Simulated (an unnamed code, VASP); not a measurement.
# Two plane-wave programs on SiO2

```
Si O
1.0
     0.00000   -4.94649    0.00000
    -4.94649    0.00000    0.00000
     0.00000    0.00000   -7.31271
Si O
4 8
Direct
  0.00000 0.00000 0.00000
  0.50000 0.50000 0.50000
  0.00000 0.50000 0.25000
  0.50000 0.00000 0.75000
  0.90183 0.25000 0.12500
  0.40183 0.75000 0.62500
  0.25000 0.40183 0.37500
  0.75000 0.90183 0.87500
  0.09817 0.75000 0.12500
  0.59817 0.25000 0.62500
  0.75000 0.59817 0.37500
  0.25000 0.09817 0.87500
```

Alike in both runs: task single point; functional r2SCAN; k mesh 4 × 4 × 4; occupations gaussian, width 0.05 eV; no spin polarisation.

|  | VASP | unnamed code |
| --- | --- | --- |
| version | VASP 6.6.1 | unnamed code |
| potentials or method | VASP PAW PBE potentials, release 64 (Si, O) | scalar-relativistic, plane waves, PAW |
| plane-wave cutoff (eV) | 660 | 500 |
| valence electrons in the cell | 64 | 64 |

The unnamed code gave:

```
gap on the k mesh at the Fermi level (eV) : 6.56
least direct gap on the mesh (eV)         : 6.56
pressure (GPa)                            : 0.0
rms of the force components (eV/Å)        : 0.000
```

Question: What did VASP give for the same quantities?

Answer: gap on the k mesh at the Fermi level (eV): 6.56; least direct gap on the mesh (eV): 6.56; pressure (GPa): -0.1; rms of the force components (eV/Å): 0.004.

VASP's potentials were made for PBE, not for r2SCAN. Atom by atom the forces differ by 0.003 eV/Å (rms over components).

How long it took:

- unnamed code: 10 s of wall time on 2 threads of an Intel Xeon Platinum 8259CL (Skylake/Cascade Lake), started by `dft run input.yaml --threads 2 --pin off --max-ram 5120MiB --backend cpu --events-out ev --progress --plain --runs-dir out`.

Each time is that of a single run on a shared host, so it is rough. A run may also have computed things that aren't shown. The unnamed code was a development build.
